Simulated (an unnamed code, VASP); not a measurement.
## Two plane-wave programs on Al3B2N

```xyz
6
Lattice="5.1533 0.0000 0.0000 -2.5767 4.4629 0.0000 0.0000 0.0000 2.9682" Properties=species:S:1:pos:R:3 pbc="T T T"
Al    2.5767    0.0000    1.4841
Al    1.2883    2.2315    1.4841
Al   -1.2883    2.2315    1.4841
B     0.0000    2.9753    0.0000
B     2.5767    1.4876    0.0000
N     0.0000    0.0000    0.0000
```

Change from the starting cell: species swapped into the GdB2Rh3 type (P6/mmm, No. 191).

Alike in both runs: task relaxation of cell and atoms; functional PBE; k mesh 6 × 6 × 6; occupations gaussian, width 0.1 eV; collinear spin.

```csv
,VASP,unnamed code
version,VASP 6.6.1,unnamed code
potentials or method,"VASP PAW PBE potentials, release 64 (Al, B, N)","scalar-relativistic, plane waves, PAW"
plane-wave cutoff (eV),600,420
valence electrons in the cell,20,20
```

|  | VASP | unnamed code | unnamed code less VASP |
| --- | --- | --- | --- |
| gap on the k mesh at the Fermi level, each at its own relaxed structure (eV) | none | none | - |
| net moment per atom (μB) | 0.36 | 0.36 | +0.001 |
| size of the moment on the site where the two differ most (μB) | 1.34 | 1.86 | +0.518 |
| relaxed volume (Å³/atom) | 13.53 | 13.57 | +0.033 |
| relaxed length of the cell vector where the two differ most in proportion (Å) | 2.932 | 2.936 | +0.0036 |

Site moments also hang on the region over which each program counts them. A gap of «none» marks a metal or a gap that the smearing closes.

Noted on VASP's run: the volume moved by over 15 %.

How long it took:

- unnamed code: 40 s of wall time on 1 thread of an Arm Neoverse V2, started by `dft run input.yaml --threads 1 --pin off --max-ram 2560MiB --backend cpu --events-out ev --progress --plain --runs-dir out`.

Each time is that of a single run on a shared host, so it is rough. The unnamed code's time covers its whole relaxation, of 8 steps. The unnamed code was a development build.
